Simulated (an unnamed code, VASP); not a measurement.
Zr in VASP and in the unnamed code

Contents of INCAR:

```
ALGO     = Normal         # electronic algorithm
EDIFF    = 1E-6           # SCF threshold, eV
ENCUT    = 500            # plane-wave cutoff, eV
GGA      = PS             # functional
GGA_COMPAT= False        
ISIF     = 2              # what is computed and relaxed
ISMEAR   = 0              # smearing method
LASPH    = True           # aspherical terms in the spheres
LCHARG   = False          # write CHGCAR
LREAL    = False          # projectors in reciprocal space
LWAVE    = False          # write WAVECAR
NBANDS   = 19             # bands
NELM     = 120            # most SCF steps
PREC     = Accurate       # precision mode
SIGMA    = 0.15           # smearing width, eV
```

KPOINTS

```
k-points
0
Gamma
  18 18 10
```

File POSCAR:

```
Zr
1.0
    3.2319982225      0.0000000000      0.0000000000
   -1.6159991112      2.7989925657      0.0000000000
    0.0000000000      0.0000000000      5.1470000000
Zr
2
Direct
    0.5403919382      0.8182440856      0.1334272392
    0.6666666667      0.3333333333      0.7500000000
```

Input for the unnamed code:

```yaml
crystal:
  lattice:
    - [3.2319982225, 0.0, 0.0]
    - [-1.6159991112, 2.7989925657, 0.0]
    - [0.0, 0.0, 5.147]
  atoms:
    - { symbol: Zr, position: [0.5403919382, 0.8182440856, 0.1334272392] }
    - { symbol: Zr, position: [0.6666666667, 0.3333333333, 0.75] }
basis:
  ecutwfc: 420
kpoints:
  mp_grid: { grid: [18, 18, 10] }
hamiltonian:
  xc: pbesol
scf:
  occupations: { method: gaussian, width: 0.15 }
output:
  forces: true
  stress: true
  eigenvalues: true
```

Alike in both runs: task single point; functional PBEsol; k mesh 18 × 18 × 10; occupations gaussian, width 0.15 eV; no spin polarisation.

```csv
,VASP,unnamed code
version,VASP 6.6.1,unnamed code
potentials or method,"VASP PAW PBE potentials, release 64 (Zr_sv)","scalar-relativistic, plane waves, PAW"
plane-wave cutoff (eV),500,420
valence electrons in the cell,24,24
```

|  | VASP | unnamed code | unnamed code less VASP |
| --- | --- | --- | --- |
| gap on the k mesh at the Fermi level (eV) | none | none | - |
| pressure (GPa) | 4.8 | 4.6 | -0.23 |
| traceless stress, the component that is largest in VASP (GPa) | -6.32 | -6.17 | +0.150 |
| rms of the force components (eV/Å) | 2.216 | 2.184 | -0.0326 |

VASP's potentials were made for PBE, not for PBEsol. Atom by atom the forces differ by 0.035 eV/Å (rms over components). A gap of «none» marks a metal or a gap that the smearing closes. With one functional, cell and mesh, what is left measures potentials, basis and numerics.

Cost of the runs:

|  | VASP | unnamed code |
| --- | --- | --- |
| wall time | not given | 60 s |
| run on | 1 core | 1 thread |
| processor | AMD EPYC 9755 | Arm Neoverse V1 |
| launch command | `mpirun -np 1 vasp_std > vasp.out` | `dft run input.yaml --threads 1 --pin off --max-ram 2560MiB --backend cpu --events-out ev --progress --plain --runs-dir out` |

Each time is that of a single run on a shared host, so it is rough. A run may also have computed things that aren't shown. The unnamed code was a development build.
